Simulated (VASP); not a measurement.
As2Se:

```
As Se
1.0
    -2.30621    2.30621    2.89172
     2.30621   -2.30621    2.89172
     2.30621    2.30621   -2.89172
As Se
2 1
Cartesian
  0.0000 2.3062 1.4459
  2.3062 0.0000 1.4459
  0.0000 0.0000 0.0000
```

The cell was generated, and may not be a known phase.

| Property | Result |
| --- | --- |
| Program | VASP 6.6.1 |
| Task | relaxation of cell and atoms |
| Functional | PBE |
| Potentials or basis | VASP PAW PBE potentials, release 64 (As, Se) |
| Cutoff | 500 eV |
| k mesh | 6 × 6 × 6 |
| Occupations | gaussian, width 0.2 eV |
| Spin | no spin polarisation |

At the start: pressure 10.1 GPa; volume 20.51 Å³/atom.

Question: Where does the relaxation end?

Answer: Over 13 steps the energy falls by 173.9 meV/atom and the volume is 23.90 Å³/atom (+16.6 %); space group I4/mmm (No. 139, to 0.1 Å) before and after.

Step by step:
```
step  energy change (eV)  largest force (eV/Å)  pressure (GPa)  volume (Å³)
   1              0.0000                0.0000           10.12        61.52
   2             -0.2280                0.0000           -2.85        73.77
   3             -0.2563                0.0000           -0.28        70.27
   4             -0.2844                0.0000           -0.21        70.26
   5             -0.3659                0.0000            0.27        70.04
   6             -0.4894                0.0000            3.17        68.69
   7             -0.4675                0.0000            1.13        69.43
   8             -0.5019                0.0000            2.10        69.01
   9             -0.5019                0.0000            2.34        68.93
  10             -0.5139                0.0000            1.30        70.62
  11             -0.5139                0.0000            1.34        70.55
  12             -0.5212                0.0000            0.32        71.43
  13             -0.5216                0.0000            0.00        71.71
```

Final structure:
```xyz
3
Lattice="-2.6646 2.6646 2.5251 2.6646 -2.6646 2.5251 2.6646 2.6646 -2.5251" Properties=species:S:1:pos:R:3 pbc="T T T"
As    0.0000    2.6646    1.2625
As    2.6646    0.0000    1.2625
Se    0.0000    0.0000    0.0000
```

Caveat: the volume moved by over 15 % at a fixed basis, so the end points are rough.

Cost: the PBE cell relaxation behind this (3 atoms in its input) took 2.4 min of wall time on one MPI rank of Intel Xeon (Emerald Rapids). The command was `mpirun -np 1 vasp_std > vasp.out`. The host was shared with other jobs.
